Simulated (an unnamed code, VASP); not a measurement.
ReW4: VASP beside the unnamed code

File INCAR:

```
PREC = Accurate
ENCUT = 520
EDIFF = 1E-6
ISMEAR = -1
SIGMA = 0.1
LREAL = F
LASPH = T
NELM = 80
ALGO = Normal
ISIF = 2
LWAVE = F
LCHARG = F
LDIPOL = T
IDIPOL = 3
DIPOL = 0.5 0.5 0.500
GGA = CA
NBANDS = 40
```

The input KPOINTS:

```
regular mesh
0
Gamma
  12 12 1
```

File POSCAR:

```
ReW4
1.0
    3.1348743764      0.0000000000      0.0000000000
    0.0000000000      3.1348743764      0.0000000000
    0.0000000000      0.0000000000     22.2697000000
Re W
1 4
Direct
    0.0000000000      0.0000000000      0.3657575937
    0.5000000000      0.5000000000      0.4285877335
    0.0000000000      0.0000000000      0.4999999990
    0.5000000000      0.5000000000      0.5714122665
    0.0000000000      0.0000000000      0.6342424072
```

Input for the unnamed code:

```yaml
crystal:
  lattice:
    - [3.1348743764, 0.0, 0.0]
    - [0.0, 3.1348743764, 0.0]
    - [0.0, 0.0, 22.2697]
  atoms:
    - { symbol: Re, position: [0.0, 0.0, 0.3657575937] }
    - { symbol: W, position: [0.5, 0.5, 0.4285877335] }
    - { symbol: W, position: [0.0, 0.0, 0.499999999] }
    - { symbol: W, position: [0.5, 0.5, 0.5714122665] }
    - { symbol: W, position: [0.0, 0.0, 0.6342424072] }
kpoints:
  mp_grid: { grid: [12, 12, 1] }
scf:
  occupations: { method: fermi_dirac, width: 0.1 }
hamiltonian:
  xc: lda
  pseudopotentials: { kind: all_electron, lapw: { basis_error: 0.001 } }
output:
  forces: true
  stress: true
  eigenvalues: true
efield:
  axis: 3
  amplitude: 0
  dipole_correction: true
```

Alike in both runs: task single point; functional LDA; k mesh 12 × 12 × 1; occupations fermi-dirac, width 0.1 eV; no spin polarisation.

```csv
,VASP,unnamed code
version,VASP 6.6.1,unnamed code
potentials or method,"VASP PAW LDA potentials, release 64 (Re, W_sv), cutoff 520 eV","all-electron LAPW, scalar-relativistic"
```

|  | VASP | unnamed code | unnamed code less VASP |
| --- | --- | --- | --- |
| rms of the force components (eV/Å) | 0.408 | 0.412 | +0.0034 |

LDA's correlation is that of Perdew and Zunger in VASP and of Perdew and Wang (1992) in the unnamed code. Atom by atom the forces differ by 0.043 eV/Å (rms over components). The unnamed code ran all-electron here, and VASP with PAW potentials.

Spin-orbit coupling is off throughout.

Run times:

|  | VASP | unnamed code |
| --- | --- | --- |
| wall time | not given | 210 s |
| run on | 1 core | 2 threads |
| processor | Intel Xeon 6975P-C (Granite Rapids) | Intel Xeon Platinum 8488C (Sapphire Rapids) |
| launch command | `mpirun -np 1 vasp_std > vasp.out` | `dft run input.yaml --threads 2 --pin off --max-ram 4096MiB --backend cpu --events-out ev --progress --plain --runs-dir out` |

Each run was timed once on a host shared with other jobs, which can slow it. A time includes anything else that the run computed. The unnamed code was a development build.
